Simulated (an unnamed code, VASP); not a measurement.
# One calculation of ZrS2, two programs

INCAR

```
SYSTEM = ZrS2
PREC     = Accurate       ! precision mode
ENCUT    = 400            ! plane-wave cutoff, eV
EDIFF    = 1E-6           ! SCF threshold, eV
ISMEAR   = 0              ! smearing method
SIGMA    = 0.02           ! smearing width, eV
LREAL    = .False.        ! projectors in reciprocal space
LASPH    = .True.         ! aspherical terms in the spheres
NELM     = 120            ! most SCF steps
ALGO     = Normal         ! electronic algorithm
ISIF     = 2              ! what is computed and relaxed
LWAVE    = .False.        ! write WAVECAR
LCHARG   = .False.        ! write CHGCAR
LDIPOL   = .True.       
IDIPOL   = 3            
DIPOL    = 0.5 0.5 0.500
GGA      = PE             ! functional
IVDW     = 12             ! dispersion correction
NBANDS   = 19             ! bands
GGA_COMPAT= .False.      
NELMDL   = -8
```

The input KPOINTS:

```
regular mesh
0
Gamma
  9 9 1
  0 0 0
```

Contents of POSCAR:

```
ZrS2
1.0
    3.6490000000      0.0000000000      0.0000000000
   -1.8245000000      3.1601266984      0.0000000000
    0.0000000000      0.0000000000     32.0000000000
Zr S
1 2
Direct
    0.0000000000      0.0000000000      0.5000000000
    0.3333333333      0.6666666667      0.5436093750
    0.6666666667      0.3333333333      0.4563906250
```

Input for the unnamed code:

```yaml
crystal:
  lattice:
    - [3.649, 0.0, 0.0]
    - [-1.8245, 3.1601266984, 0.0]
    - [0.0, 0.0, 32.0]
  atoms:
    - { symbol: Zr, position: [0.0, 0.0, 0.5] }
    - { symbol: S, position: [0.3333333333, 0.6666666667, 0.543609375] }
    - { symbol: S, position: [0.6666666667, 0.3333333333, 0.456390625] }
  periodic: [true, true, false]
basis:
  ecutwfc: 420
kpoints:
  mp_grid: { grid: [9, 9, 1] }
hamiltonian:
  xc: pbe
  pseudopotentials: { kind: paw, paw: { folder: soft_1 } }
  dispersion: d3bj
scf:
  occupations: { method: gaussian, width: 0.02 }
output:
  forces: true
  stress: true
  eigenvalues: true
```

Alike in both runs: task single point; functional PBE; dispersion D3(BJ); k mesh 9 × 9 × 1; occupations gaussian, width 0.02 eV; no spin polarisation.

|  | VASP | unnamed code |
| --- | --- | --- |
| version | VASP 6.6.1 | unnamed code |
| potentials or method | VASP PAW PBE potentials, release 64 (Zr_sv, S), cutoff 400 eV | scalar-relativistic, plane waves, PAW |
| valence electrons in the cell | 24 | 24 |

|  | VASP | unnamed code | unnamed code less VASP |
| --- | --- | --- | --- |
| gap on the k mesh at the Fermi level (eV) | 1.32 | 1.32 | +0.004 |
| least direct gap on the mesh (eV) | 1.70 | 1.70 | -0.004 |
| rms of the force components (eV/Å) | 0.352 | 0.348 | -0.0042 |

Atom by atom the forces differ by 0.004 eV/Å (rms over components).

How long it took:

|  | unnamed code | VASP |
| --- | --- | --- |
| wall time | 6.6 s | not given |
| run on | 1 thread | 1 core |
| processor | Intel Xeon Platinum 8259CL (Skylake/Cascade Lake) | Intel Xeon Platinum 8488C (Sapphire Rapids) |
| launch command | `dft run input.yaml --threads 1 --pin off --max-ram 3072MiB --backend cpu --events-out ev --progress --plain --runs-dir out` | `mpirun -np 1 vasp_std > vasp.out` |

Each run was timed once on a host shared with other jobs, which can slow it. A run may also have computed things that aren't shown. The unnamed code was a development build. These times show the scale of the cost.
